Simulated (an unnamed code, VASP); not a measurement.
## Two plane-wave programs on Co

INCAR

```
SYSTEM = Co
ALGO = Normal
EDIFF = 1E-6
ENCUT = 600
GGA = PS
GGA_COMPAT = .FALSE.
ISIF = 2
ISMEAR = -1
ISPIN = 2
LASPH = .TRUE.
LCHARG = .TRUE.
LELF = .TRUE.
LMAXMIX = 4
LORBIT = 11
LREAL = .FALSE.
LVHAR = .TRUE.
LWAVE = .FALSE.
MAGMOM = 2.5 2.5
NBANDS = 20
NELM = 200
PREC = Accurate
SIGMA = 0.15
```

KPOINTS

```
k-points
0
G
  16 16 9
  0 0 0
```

POSCAR

```
Co
1.0
    2.4251808750      0.0000000000      0.0000000000
   -1.2125899500      2.1002679750      0.0000000000
    0.0000000000      0.0000000000      4.2743353057
Co
2
Direct
    0.6666666667      0.3333333333      0.2598610000
    0.3333333333      0.6666666667      0.7401390000
```

Input for the unnamed code:

```yaml
crystal:
  lattice:
    - [2.425180875, 0.0, 0.0]
    - [-1.21258995, 2.100267975, 0.0]
    - [0.0, 0.0, 4.274335305719921]
  atoms:
    - { symbol: Co, position: [0.6666666666666666, 0.3333333333333333, 0.259861], spin: 2.5 }
    - { symbol: Co, position: [0.3333333333333333, 0.6666666666666666, 0.740139], spin: 2.5 }
basis:
  ecutwfc: 470.0
kpoints:
  mp_grid:
    grid: [16, 16, 9]
hamiltonian:
  xc: pbesol
  pseudopotentials:
    kind: paw
magnetization:
  spin_polarized: true
scf:
  occupations:
    method: fermi_dirac
    width: 0.15
```

Alike in both runs: task single point; functional PBEsol; k mesh 16 × 16 × 9; occupations fermi-dirac, width 0.15 eV; collinear spin.

|  | VASP | unnamed code |
| --- | --- | --- |
| version | VASP 6.6.1 | unnamed code |
| potentials or method | VASP PAW PBE potentials, release 64 (Co), cutoff 600 eV | plane waves, PAW |
| valence electrons in the cell | 18 | 34 |

|  | VASP | unnamed code | unnamed code less VASP |
| --- | --- | --- | --- |
| net moment per atom (μB) | 1.60 | 1.61 | +0.008 |
| size of the moment on the site where the two differ most (μB) | 1.61 | 1.67 | +0.059 |

VASP's potentials were made for PBE, not for PBEsol. Site moments also hang on the region over which each program counts them. VASP's potentials hold 18 valence electrons a cell and the unnamed code's 34, so a difference there can come from the potentials and not from the codes. The unnamed code's warnings: structure snapped to symmetry.

Run times:

- unnamed code: 27 s of wall time on 1 thread of an Intel Xeon at 2.3 GHz.

Each run was timed once on a shared host, so it is rough. A run may also have computed things that aren't shown. The unnamed code was a development build. These times show the scale of the cost.
